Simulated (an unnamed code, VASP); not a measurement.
## Rb: VASP beside the unnamed code

The input INCAR:

```
SYSTEM = Rb
ALGO = Normal
EDIFF = 1E-6
ENCUT = 520
GGA = PE
ISIF = 2
ISMEAR = -1
LASPH = .TRUE.
LCHARG = .FALSE.
LREAL = .FALSE.
LWAVE = .FALSE.
NBANDS = 26
NELM = 100
PREC = Accurate
SIGMA = 0.05
```

KPOINTS

```
k-points
0
G
  6 6 4
  0 0 0
```

POSCAR

```
Rb
1.0
    5.1047240342      0.0000000000      0.0000000000
   -2.5523620171      4.4208206929      0.0000000000
    0.0000000000      0.0000000000     16.2203248457
Rb
4
Direct
    0.0000000000      0.0000000000      0.0000000000
    0.0000000000      0.0000000000      0.5000000000
    0.3333333333      0.6666666667      0.2500000000
    0.6666666667      0.3333333333      0.7500000000
```

Input for the unnamed code:

```yaml
crystal:
  lattice:
    - [5.1047240342, 0.0, 0.0]
    - [-2.5523620171, 4.4208206929, 0.0]
    - [0.0, 0.0, 16.2203248457]
  atoms:
    - { symbol: Rb, position: [0.0, 0.0, 0.0] }
    - { symbol: Rb, position: [0.0, 0.0, 0.5] }
    - { symbol: Rb, position: [0.3333333333, 0.6666666667, 0.25] }
    - { symbol: Rb, position: [0.6666666667, 0.3333333333, 0.75] }
kpoints:
  mp_grid: { grid: [6, 6, 4] }
  band_path:
    path:
      - [0.0, 0.0, 0.0]
      - [0.5, 0.0, 0.0]
      - [0.3333333333, 0.3333333333, 0.0]
      - [0.0, 0.0, 0.0]
      - [0.0, 0.0, 0.5]
      - [0.5, 0.0, 0.5]
      - [0.3333333333, 0.3333333333, 0.5]
      - [0.0, 0.0, 0.5]
      - [0.5, 0.0, 0.5]
    npoints: 8
scf:
  occupations: { method: fermi_dirac, width: 0.05 }
  n_extra_bands: 4
hamiltonian:
  xc: pbe
  pseudopotentials: { kind: paw }
output:
  forces: true
  stress: true
  eigenvalues: true
  populations: true
```

Alike in both runs: task single point; functional PBE; k mesh 6 × 6 × 4; occupations fermi-dirac, width 0.05 eV; no spin polarisation.

```csv
,VASP,unnamed code
version,VASP 6.6.1,unnamed code
potentials or method,"VASP PAW PBE potentials, release 64 (Rb_sv)","PAW with the unnamed code's default frozen-core files, scalar-relativistic"
plane-wave cutoff (eV),520,420
valence electrons in the cell,36,36
```

|  | VASP | unnamed code | unnamed code less VASP |
| --- | --- | --- | --- |
| gap on the k mesh at the Fermi level (eV) | none | none | - |
| pressure (GPa) | 0.0 | 0.0 | 0.00 |

A gap of «none» marks a metal or a gap that the smearing closes.

Run times:

- unnamed code: 14 s of wall time on 1 thread of an Arm Neoverse V2, started by `dft run input.yaml --threads 1 --pin off --max-ram 3072MiB --backend cpu --events-out ev --progress --plain --runs-dir out`.

Each run was timed once on a host shared with other jobs, which can slow it. A run may also have computed things that aren't shown. The unnamed code was a development build. These times show the scale of the cost.
